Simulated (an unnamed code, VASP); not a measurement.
**CoO: VASP beside the unnamed code**

POSCAR

```
CoO
1.0
    1.4747370529      0.8514398345      2.3901185036
   -1.4747370529      0.8514398345      2.3901185036
    0.0000000000     -1.7028796690      2.3901185036
Co O
1 1
Direct
    0.0000000000      0.0000000000      0.0000000000
    0.5000000000      0.5000000000      0.5000000000
```

Contents of INCAR.step1:

```
SYSTEM = CoO
PREC = Accurate
ENCUT = 770
ISMEAR = -1
SIGMA = 0.05
LREAL = .False.
LASPH = .True.
NELM = 200
ISPIN = 2
MAGMOM = 2 0
LMAXMIX = 4
NBANDS = 22
GGA = PE
ALGO = Normal
EDIFF = 1E-5
LWAVE = .True.
LCHARG = .False.
GGA_COMPAT = .False.
```

Contents of INCAR.step2:

```
SYSTEM = CoO
PREC = Accurate
ENCUT = 770
EDIFF = 1E-6
ISMEAR = -1
SIGMA = 0.05
LREAL = .False.
LASPH = .True.
NELM = 200
ALGO = Normal
ISIF = 2
LWAVE = .False.
LCHARG = .False.
ISPIN = 2
MAGMOM = 2 0
LORBIT = 11
LMAXMIX = 4
METAGGA = R2SCAN
LMIXTAU = .True.
NBANDS = 22
ISTART = 1
GGA_COMPAT = .False.
```

KPOINTS

```
regular mesh
0
Gamma
  11 11 11
  0 0 0
```

Contents of input.yaml:

```yaml
crystal:
  lattice:
    - [1.4747370529, 0.8514398345, 2.3901185036]
    - [-1.4747370529, 0.8514398345, 2.3901185036]
    - [0.0, -1.702879669, 2.3901185036]
  atoms:
    - { symbol: Co, position: [0.0, 0.0, 0.0], spin: 2.0 }
    - { symbol: O, position: [0.5, 0.5, 0.5] }
hamiltonian:
  xc: r2scan
  pseudopotentials: { kind: paw }
magnetization:
  spin_polarized: true
kpoints:
  mp_grid: { grid: [11, 11, 11] }
scf:
  occupations: { method: fermi_dirac, width: 0.05 }
output:
  forces: true
  stress: true
  eigenvalues: true
  write_density: true
  write_potential: true
  elf: true
  volumetric_format: npy
```

Alike in both runs: task single point; functional r2SCAN; k mesh 11 × 11 × 11; occupations fermi-dirac, width 0.05 eV; collinear spin.

```csv
,VASP,unnamed code
version,VASP 6.6.1,unnamed code
potentials or method,"VASP PAW PBE potentials, release 64 (Co_sv, O)",unnamed-code PAW
plane-wave cutoff (eV),770,500
valence electrons in the cell,23,23
```

```csv
,VASP,unnamed code,unnamed code less VASP
pressure (GPa),9.1,14.6,+5.49
"traceless stress, the component that is largest in VASP (GPa)",-1.48,-0.59,+0.888
net moment per atom (μB),1.50,1.50,-0.001
size of the moment on the site where the two differ most (μB),2.63,2.58,-0.050
```

VASP's potentials were made for PBE, not for r2SCAN. Site moments also hang on the region over which each program counts them. With one functional, cell and mesh, what is left measures potentials, basis and numerics.

Noted on the unnamed code's run: the magnetic or orbital state may not be the lowest; odd divisions of the mesh miss points on the zone boundary, where band edges often lie, so the gap on the mesh can be too wide.

Time and hardware:

|  | VASP | unnamed code |
| --- | --- | --- |
| wall time | not given | 20 s |
| run on | 1 core | 2 threads |
| processor | Intel Xeon Platinum 8259CL (Skylake/Cascade Lake) | Intel Xeon Platinum 8488C (Sapphire Rapids) |
| launch command | `mpirun -np 1 vasp_std > vasp.out` | `dft run input.yaml --threads 2 --pin off --max-ram 5632MiB --backend cpu --events-out ev --progress --plain --runs-dir out` |

Each run was timed once on a shared host, so it is rough. A time includes anything else that the run computed. The unnamed code was a development build.
